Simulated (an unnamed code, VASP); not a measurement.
# Lu: VASP beside the unnamed code

```
Lu
1.0
     3.17004    0.00000    0.00000
     0.00000    3.17004    0.00000
     0.00000    0.00000    3.17004
Lu
1
Cartesian
  0.0000 0.0000 0.0000
```

Alike in both runs: task relaxation of cell and atoms; functional LDA; k mesh 10 × 10 × 10; occupations fermi-dirac, width 0.1 eV; no spin polarisation.

|  | VASP | unnamed code |
| --- | --- | --- |
| version | VASP 6.6.1 | unnamed code |
| potentials or method | VASP PAW PBE potentials, release 64 (Lu) | plane waves (420 eV) with PAW, scalar-relativistic |
| plane-wave cutoff (eV) | 600 | 420 |
| valence electrons in the cell | 25 | 25 |

The unnamed code gave:

| Quantity | Value |
| --- | --- |
| relaxed volume (Å³/atom) | 28.40 |
| relaxed length of the cell vector where the two differ most in proportion (Å) | 3.051 |

**Question.** What did VASP give for the same quantities?

**Answer.** Relaxed volume (Å³/atom): 28.53; relaxed length of the cell vector where the two differ most in proportion (Å): 3.055.

VASP's potentials were made for PBE, not for LDA, and the unnamed code warns of the same on its side. LDA's correlation is that of Perdew and Zunger in VASP and of Perdew and Wang (1992) in the unnamed code.

Neither program's run includes spin-orbit coupling.
